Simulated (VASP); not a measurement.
Crystal: N.

```
N
1.0
     5.89327    0.00000    0.00000
     0.00000    5.89327    0.00000
     0.00000    0.00000    5.89327
N
4
Cartesian
  0.0001 0.0001 0.0001
  2.9466 5.8932 2.9467
  2.9467 2.9466 5.8932
  5.8932 2.9467 2.9466
```

Base run:

| Item | Value |
| --- | --- |
| Program | VASP 6.6.1 |
| Functional | PBE0 |
| Potentials or basis | VASP PAW PBE potentials, release 64 (N) |
| Cutoff | 520 eV |
| k mesh | 4 × 4 × 4 |
| Occupations | gaussian, width 0.02 eV |
| Spin | collinear spin, ferromagnetic start |
| Starting moments | [3.24, 3.24, 3.24, 3.24] μB |

Its results: band gap on the k mesh 6.77 eV; pressure 0.0 GPa; net moment 12.00 μB per cell; site moments N +1.96 μB.

Question: The run is repeated on the same cell with these changes: functional from PBE0 to HSE06. What comes out?

Answer: Band gap on the k mesh 5.96 eV; pressure 0.0 GPa; net moment 12.00 μB per cell; site moments N +1.96 μB.

Caveats: the nearest neighbours stand farther apart than a usual bond; the PAW data sets were made with another functional, which shifts forces and pressure a little.

A k mesh can miss the band edges.

Wall times with 4 atoms in the input: HSE06 single point, 14 min; PBE0 single point, 16 min. They ran on 4 MPI ranks of Intel Xeon 6975P-C (Granite Rapids). Launch command: `mpirun -np 4 vasp_std > vasp.out`. The times give a sense of scale, and aren't a controlled comparison. The hosts were shared, so the times are rough.
